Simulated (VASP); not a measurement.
**SrCl2: single point with PBE**

The system is SrCl2.

```
Sr Cl
1.0
     0.00000    3.49765    3.49765
     3.49765    0.00000    3.49765
     3.49765    3.49765    0.00000
Sr Cl
1 2
Direct
  0.00000 0.00000 0.00000
  0.25000 0.25000 0.25000
  0.75000 0.75000 0.75000
```

```json
{
 "Program": "VASP 6.6.1",
 "Task": "single point",
 "Functional": "PBE",
 "Potentials or basis": "VASP PAW PBE potentials, release 64 (Sr_sv, Cl)",
 "Cutoff": "500 eV",
 "k mesh": "6 × 6 × 6",
 "Occupations": "gaussian, width 0.01 eV",
 "Spin": "no spin polarisation",
 "Dipole correction": "no",
 "Further INCAR settings": "ALGO = Normal; EDIFF = 1e-06; NBANDS = 19"
}
```

```
Pressure               : 0.8 GPa
Band gap on the k mesh : 5.31 eV, indirect (least direct gap 5.51 eV)
```

Levels at points of the mesh, in eV from the valence-band top:
```csv
k point,band 9,band 10,band 11,band 12,band 13,band 14,band 15,band 16
"(0.00, 0.00, 0.00)",-2.10,-0.33,-0.33,-0.33,5.31,6.10,6.10,9.02
"(0.50, 0.00, 0.00)",-1.48,-1.30,-1.04,-1.04,6.70,6.70,7.48,7.86
"(0.50, 0.50, 0.00)",-1.86,-0.40,-0.40,0.00,5.51,7.02,7.58,7.98
```

Run time: 45 s on 1 thread of Intel Xeon 8259CL, on a shared host, peak memory 0.21 GiB.

A k mesh can miss the band edges.
